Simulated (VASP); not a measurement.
Set up this calculation in VASP 6.6.1, as the native input.

* Task: single point
* Functional: PBE
* Potentials or basis: VASP PAW PBE potentials, release 64 (Si, O)
* Cutoff: 600 eV
* k mesh: 1 × 1 × 1, shifted
* Occupations: fermi-dirac, width 0.01 eV
* Spin: no spin polarisation
* Dipole correction: no
* Further INCAR settings: ALGO = Normal; EDIFF = 1e-06; NBANDS = 82

The structure of SiO2 lies in POSCAR:

```
SiO2
1.0
    0.0000000000      5.0813926245      7.0944097522
    5.0813926245      0.0000000000      7.0944097522
    5.0813926245      5.0813926245      0.0000000000
Si O
8 16
Direct
    0.2500000000      0.2500000000      0.4557662946
    0.7500000000      0.7500000000      0.9557662946
    0.0807662946      0.6692337054      0.1250000000
    0.5807662946      0.1692337054      0.6250000000
    0.4192337054      0.8307662946      0.3750000000
    0.9192337054      0.3307662946      0.8750000000
    0.0000000000      0.0000000000      0.2942337054
    0.5000000000      0.5000000000      0.7942337054
    0.0892867349      0.2360795005      0.6696805068
    0.5892867349      0.7360795005      0.1696805068
    0.4860795005      0.3392867349      0.7549532578
    0.9860795005      0.8392867349      0.2549532578
    0.4107132651      0.2639204995      0.4950467422
    0.9107132651      0.7639204995      0.9950467422
    0.2053194932      0.8700467422      0.3889204995
    0.7053194932      0.3700467422      0.8889204995
    0.0139204995      0.1607132651      0.0803194932
    0.5139204995      0.6607132651      0.5803194932
    0.3799532578      0.0446805068      0.3610795005
    0.8799532578      0.5446805068      0.8610795005
    0.2946805068      0.6299532578      0.9642867349
    0.7946805068      0.1299532578      0.4642867349
    0.1200467422      0.4553194932      0.2857132651
    0.6200467422      0.9553194932      0.7857132651
```

One way to write it, as run:

INCAR

```
SYSTEM = SiO2
PREC     = Accurate       ! precision mode
ENCUT    = 600            ! plane-wave cutoff, eV
EDIFF    = 1E-6           ! SCF threshold, eV
ISMEAR   = -1             ! smearing method
SIGMA    = 0.01           ! smearing width, eV
LREAL    = .False.        ! projectors in reciprocal space
LASPH    = .True.         ! aspherical terms in the spheres
NELM     = 120            ! most SCF steps
ALGO     = Normal         ! electronic algorithm
ISIF     = 2              ! what is computed and relaxed
LWAVE    = .False.        ! write WAVECAR
LCHARG   = .True.         ! write CHGCAR
GGA      = PE             ! functional
LELF     = .True.         ! ELF
LVHAR    = .True.       
NBANDS   = 82             ! bands
GGA_COMPAT= .False.
```

KPOINTS

```
Automatic mesh
0
Gamma
  1 1 1
  0.25 0.25 0.25
```

Potentials or basis: VASP PAW PBE potentials, release 64 (Si, O).

Run with:

```sh
$ cat potpaw_PBE.64/Si/POTCAR potpaw_PBE.64/O/POTCAR > POTCAR
$ mpirun -np 1 vasp_std > vasp.out
```

Results of the run:

* Pressure: -0.1 GPa
* Largest force: 0.023 eV/Å

Caveat: the k points lie up to 0.98 Å⁻¹ apart, too coarse for converged energies, forces and pressures.

Run time: 2.5 min on 1 thread of Intel Xeon 8481C, with other jobs on the host, peak memory 0.59 GiB.
